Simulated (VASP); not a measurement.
# CdTe (F-43m) in VASP: single point with LDA

Aim: the single point of CdTe with LDA.

All numbers are computed with VASP 6.6.1; they aren't measurements. Logs are shortened: lines on timing, memory, paths and dates and some standing lists are left out, and cuts for length are marked.

## Step 1: The cell of the first run

It takes space group F-43m (No. 216, cubic). The conventional cell has a = 6.410 Å, b = 6.410 Å, c = 6.410 Å, α = 90.00°, β = 90.00°, γ = 90.00°. Cd (site symmetry -43m) has 4 Te at 2.78 Å within 3.7 Å. Within 3.7 Å of Te (site symmetry -43m) lie 4 Cd at 2.78 Å.

## Step 2: Single point, LDA

The input, INCAR:

```
PREC = Accurate ; ENCUT = 500
EDIFF = 1E-6 ; ISMEAR = 0
SIGMA = 0.02 ; LREAL = False
LASPH = True ; NELM = 120
ALGO = Normal ; ISIF = 2
LWAVE = False ; LCHARG = False
NBANDS = 16 ; GGA_COMPAT = False
```

The input, KPOINTS:

```
regular mesh
0
Gamma
  8 8 8
```

The input, POSCAR:

```
CdTe
1.0
    0.0000000000      3.2049166847      3.2049166847
    3.2049166847      0.0000000000      3.2049166847
    3.2049166847      3.2049166847      0.0000000000
Cd Te
1 1
Direct
    0.0000000000      0.0000000000      0.0000000000
    0.7500000000      0.7500000000      0.7500000000
```

Potentials or basis: VASP PAW LDA potentials, release 64 (Cd, Te).

The run is started by

```sh
$ cat potpaw_LDA.64/Cd/POTCAR potpaw_LDA.64/Te/POTCAR > POTCAR
$ mpirun -np 1 vasp_std > vasp.out
```

OUTCAR:

```text
PREC = Accurate
   ENCUT = 500
   EDIFF = 1E-6
   ISMEAR = 0
   LREAL = False
   LASPH = True
   NELM = 120
   ISIF = 2

 ion  position               nearest neighbor table
   1  0.000  0.000  0.000-   2 2.78   2 2.78   2 2.78   2 2.78
   2  0.750  0.750  0.750-   1 2.78   1 2.78   1 2.78   1 2.78

  LATTYP: Found a face centered cubic cell.
 ALAT       =     6.4098333694

  Lattice vectors:

 A1 = (   0.0000000000,   3.2049166847,   3.2049166847)
 A2 = (   3.2049166847,   0.0000000000,   3.2049166847)
 A3 = (   3.2049166847,   3.2049166847,   0.0000000000)

Analysis of symmetry for initial positions (statically):
=====================================================================
 Subroutine PRICEL returns:
 Original cell was already a primitive cell.

 Routine SETGRP: Setting up the symmetry group for a
 face centered cubic supercell.

 Subroutine GETGRP returns: Found 24 space group operations
 (whereof 24 operations were pure point group operations)
 out of a pool of 48 trial point group operations.

The static configuration has the point symmetry T_d .

Analysis of symmetry for dynamics (positions and initial velocities):
=====================================================================
 Subroutine PRICEL returns:
 Original cell was already a primitive cell.

 Routine SETGRP: Setting up the symmetry group for a
 face centered cubic supercell.

 Subroutine GETGRP returns: Found 24 space group operations
 (whereof 24 operations were pure point group operations)
 out of a pool of 48 trial point group operations.

The dynamic configuration has the point symmetry T_d .

 Subroutine INISYM returns: Found 24 space group operations
 (whereof 24 operations are pure point group operations),
 and found     1 'primitive' translations

----------------------------------------------------------------------------------------

                                     Primitive cell

  volume of cell :      65.8385

  direct lattice vectors                    reciprocal lattice vectors
     0.000000000  3.204916685  3.204916685    -0.156010296  0.156010296  0.156010296
     3.204916685  0.000000000  3.204916685     0.156010296 -0.156010296  0.156010296
     3.204916685  3.204916685  0.000000000     0.156010296  0.156010296 -0.156010296

  length of vectors
     4.532436642  4.532436642  4.532436642     0.270217759  0.270217759  0.270217759

  position of ions in fractional coordinates (direct lattice)
     0.000000000  0.000000000  0.000000000
     0.750000000  0.750000000  0.750000000

  ion indices of the primitive-cell ions
   primitive index   ion index
                 1           1
                 2           2

----------------------------------------------------------------------------------------

 KPOINTS: regular mesh

Automatic generation of k-mesh.
 Grid dimensions read from file:
 generate k-points for:    8    8    8

 Generating k-lattice:

  Cartesian coordinates                     Fractional coordinates (reciprocal lattice)
    -0.019501287  0.019501287  0.019501287     0.125000000  0.000000000  0.000000000
     0.019501287 -0.019501287  0.019501287     0.000000000  0.125000000  0.000000000
     0.019501287  0.019501287 -0.019501287     0.000000000  0.000000000  0.125000000

  Length of vectors
     0.033777220  0.033777220  0.033777220

  Shift w.r.t. Gamma in fractional coordinates (k-lattice)
     0.000000000  0.000000000  0.000000000

 Subroutine IBZKPT returns following result:
 ===========================================

 Found     29 irreducible k-points:

 Following reciprocal coordinates:
            Coordinates               Weight
  0.000000  0.000000  0.000000      1.000000
  0.125000  0.000000  0.000000      8.000000
  0.250000  0.000000  0.000000      8.000000
  0.375000  0.000000  0.000000      8.000000
  0.500000  0.000000  0.000000      4.000000
  0.125000  0.125000  0.000000      6.000000
[... 16 lines left out ...]
  0.500000  0.250000  0.125000     48.000000
 -0.375000  0.250000  0.125000     24.000000
 [... further k-points ...]
   k-points           NKPTS =     29   k-points in BZ     NKDIM =     29   number of bands    NBANDS=     16
   number of dos      NEDOS =    301   number of ions     NIONS =      2
   total plane-waves  NPLWV =  46656
   dimension x,y,z NGX =    36 NGY =   36 NGZ =   36
   dimension x,y,z NGXF=    72 NGYF=   72 NGZF=   72
   ions per type =               1   1
   NGX,Y,Z   is equivalent  to a cutoff of  13.20, 13.20, 13.20 a.u.
   NGXF,Y,Z  is equivalent  to a cutoff of  26.41, 26.41, 26.41 a.u.
 SYSTEM =  unknown system
   PREC   = accura    normal or accurate (medium, high low for compatibility)
   ISTART =      0    job   : 0-new  1-cont  2-samecut
   ICHARG =      2    charge: 1-file 2-atom 10-const
   ISPIN  =      1    spin polarized calculation?
   LNONCOLLINEAR =      F non collinear calculations
   LSORBIT =      F    spin-orbit coupling
   LASPH  =      T    aspherical Exc in radial PAW
   ENCUT  =  500.0 eV  36.75 Ry    6.06 a.u.   8.26  8.26  8.26*2*pi/ulx,y,z
   NELM   =    120;   NELMIN=  2; NELMDL= -5     # of ELM steps
   EDIFF  = 0.1E-05   stopping-criterion for ELM
   LREAL  =      F    real-space projection
[... 7 lines left out ...]
   TEBEG  =    0.0;   TEEND  =   0.0 temperature during run
   PSTRESS=    0.0 pullay stress
   NELECT =      18.0000    total number of electrons
   NUPDOWN=      -1.0000    fix difference up-down
   EMIN   =  10.00;   EMAX   =-10.00  energy-range for DOS
   EFERMI =   0.00;   METHOD = LEGACY
   ISMEAR =     0;   SIGMA  =   0.02  broadening in eV -4-tet -1-fermi 0-gaus
   EFERMI_NEDOS =   21; number of points for ismear=-14 and -15
   IALGO  =     38    algorithm
   IMIX   =      4    mixing-type and parameters
     AMIX     =   0.40;   BMIX     =  1.00
     AMIX_MAG =   1.60;   BMIX_MAG =  1.00
  volume/ion in A,a.u.               =      32.92       222.15
  Fermi-wavevector in a.u.,A,eV,Ry     =   1.062524  2.007880 15.360408  1.128958
  Thomas-Fermi vector in A             =   2.197978
   LORBIT       =      0    0 simple, 1 ext, 2 COOP (PROOUT), +10 PAW based schemes
   GGA     = CA    functional components
   LHFCALC =     F    Hartree Fock is set to
   AEXX    =    0.0000 exact exchange contribution
   IVDW    =     0    specifies the selected vdW correction
   LEPSILON=     F    determine dielectric tensor
   LRPA    =     F    only Hartree local field effects (RPA)
 non-spin polarized calculation
 Gauss-broadening in eV      SIGMA  =   0.02
  energy-cutoff  :      500.00
  volume of cell :       65.84
 maximum number of plane-waves:      1700
 NGX is ok and might be reduce to    36

 number of electron      17.9999995 magnetization

 Free energy of the ion-electron system (eV)
  ---------------------------------------------------
  ext. energy  EPLUGINS =         0.00000000
  ---------------------------------------------------
  free energy    TOTEN  =        -6.05088953 eV

  energy without entropy =       -6.05088953  energy(sigma->0) =       -6.05088953

 E-fermi :   2.6000     XC(G=0):  -9.0902

 val. band max:        2.4667525521   @ k =   0.0000   0.0000   0.0000
 cond. band min:       3.1203769622   @ k =   0.0000   0.0000   0.0000
 fundamental gap:      0.6536244102
 Fermi energy:         2.6000162124

 k-point     1 :       0.0000    0.0000    0.0000
  band No.  band energies     occupation
      1      -8.9692      2.00000
      2      -5.9453      2.00000
      3      -5.9453      2.00000
      4      -5.9453      2.00000
      5      -5.6557      2.00000
      6      -5.6557      2.00000
[... 8 lines left out ...]
     15      11.8604      0.00000
     16      11.8604      0.00000

 k-point     2 :       0.1250    0.0000    0.0000
  band No.  band energies     occupation
      1      -8.9054      2.00000
      2      -5.9330      2.00000
      3      -5.9330      2.00000
      4      -5.8994      2.00000
      5      -5.6569      2.00000
      6      -5.6569      2.00000
[... 8 lines left out ...]
     15      11.0676      0.00000
     16      11.0676      0.00000

 k-point     3 :       0.2500    0.0000    0.0000
  band No.  band energies     occupation
      1      -8.7501      2.00000
      2      -5.9056      2.00000
      3      -5.9056      2.00000
      4      -5.7407      2.00000
      5      -5.6566      2.00000
      6      -5.6566      2.00000
[... 8 lines left out ...]
     15      10.8582      0.00000
     16      10.8582      0.00000

 k-point     4 :       0.3750    0.0000    0.0000
  band No.  band energies     occupation
      1      -8.5955      2.00000
      2      -5.8829      2.00000
      3      -5.8829      2.00000
      4      -5.6507      2.00000
      5      -5.6507      2.00000
      6      -5.4654      2.00000
[... 8 lines left out ...]
     15      11.6830      0.00000
     16      11.6830      0.00000

 k-point     5 :       0.5000    0.0000    0.0000
  band No.  band energies     occupation
      1      -8.5325      2.00000
      2      -5.8752      2.00000
      3      -5.8752      2.00000
      4      -5.6462      2.00000
      5      -5.6462      2.00000
      6      -5.2836      2.00000
[... 8 lines left out ...]
     15      12.7616      0.00000
     16      12.7616      0.00000

 k-point     6 :       0.1250    0.1250    0.0000
  band No.  band energies     occupation
      1      -8.8842      2.00000
      2      -5.9212      2.00000
      3      -5.9212      2.00000
      4      -5.9002      2.00000
      5      -5.6632      2.00000
      6      -5.6508      2.00000
[... 8 lines left out ...]
     15      10.9078      0.00000
     16      11.9946      0.00000
[... 267 lines left out ...]
 k-point    21 :       0.5000    0.5000    0.0000
  band No.  band energies     occupation
      1      -8.3994      2.00000
      2      -5.7798      2.00000
      3      -5.7624      2.00000
      4      -5.7624      2.00000
      5      -5.6222      2.00000
      6      -5.1364      2.00000
[... 8 lines left out ...]
     15      13.2995      0.00000
     16      14.0244      0.00000

 k-point    22 :       0.3750    0.2500    0.1250
  band No.  band energies     occupation
      1      -8.6362      2.00000
      2      -5.8748      2.00000
      3      -5.8617      2.00000
      4      -5.7165      2.00000
      5      -5.6462      2.00000
      6      -5.5774      2.00000
[... 8 lines left out ...]
     15      12.2383      0.00000
     16      12.8229      0.00000

 k-point    23 :       0.5000    0.2500    0.1250
  band No.  band energies     occupation
      1      -8.5154      2.00000
      2      -5.8533      2.00000
      3      -5.8419      2.00000
      4      -5.6891      2.00000
      5      -5.6457      2.00000
      6      -5.3362      2.00000
[... 8 lines left out ...]
     15      12.3890      0.00000
     16      13.0969      0.00000

 k-point    24 :      -0.3750    0.2500    0.1250
  band No.  band energies     occupation
      1      -8.4666      2.00000
      2      -5.8482      2.00000
      3      -5.8335      2.00000
      4      -5.6748      2.00000
      5      -5.6506      2.00000
      6      -5.1801      2.00000
[... 8 lines left out ...]
     15      12.4799      0.00000
     16      13.0560      0.00000

 [... further k-points ...]

------------------------ aborting loop because EDIFF is reached ----------------------------------------

  FORCE on cell =-STRESS in cart. coord.  units (eV):
  Direction    XX          YY          ZZ          XY          YZ          ZX
  --------------------------------------------------------------------------------------
  -------------------------------------------------------------------------------------
  Total        0.0997652      0.0997652      0.0997652      0.0000000      0.0000000     -0.0000000
  in kB        2.4277796      2.4277796      2.4277796      0.0000000      0.0000000     -0.0000000
  external PRESSURE =       2.4277796 kB  Pullay stress =       0.0000000 kB

 VOLUME and BASIS-vectors are now :
 -----------------------------------------------------------------------------
  energy-cutoff  :      500.00
  volume of cell :       65.84
      direct lattice vectors                 reciprocal lattice vectors
     0.000000000  3.204916685  3.204916685    -0.156010296  0.156010296  0.156010296
     3.204916685  0.000000000  3.204916685     0.156010296 -0.156010296  0.156010296
     3.204916685  3.204916685  0.000000000     0.156010296  0.156010296 -0.156010296

 POSITION                                       TOTAL-FORCE (eV/Angst)
 -----------------------------------------------------------------------------------
      0.00000      0.00000      0.00000         0.000000      0.000000      0.000000
      4.80738      4.80738      4.80738        -0.000000     -0.000000     -0.000000
 -----------------------------------------------------------------------------------
    total drift:                               -0.000000     -0.000000     -0.000000

  FREE ENERGIE OF THE ION-ELECTRON SYSTEM (eV)
  ---------------------------------------------------
  free  energy   TOTEN  =        -6.0508895265 eV

  energy  without entropy=       -6.0508895265  energy(sigma->0) =       -6.05088953
```

It took 32 s on 1 thread of Intel Xeon (Emerald Rapids), shared host; peak memory 0.18 GiB.

What came out:

| Item | Value |
| --- | --- |
| Free energy | -6.0509 eV |
| Pressure | 0.2 GPa |
| Band gap on the k mesh | 0.65 eV |

Caveat: semilocal functionals underestimate gaps, and a narrow one can read as zero; spin-orbit coupling is left out, which moves the levels of the heavy elements.
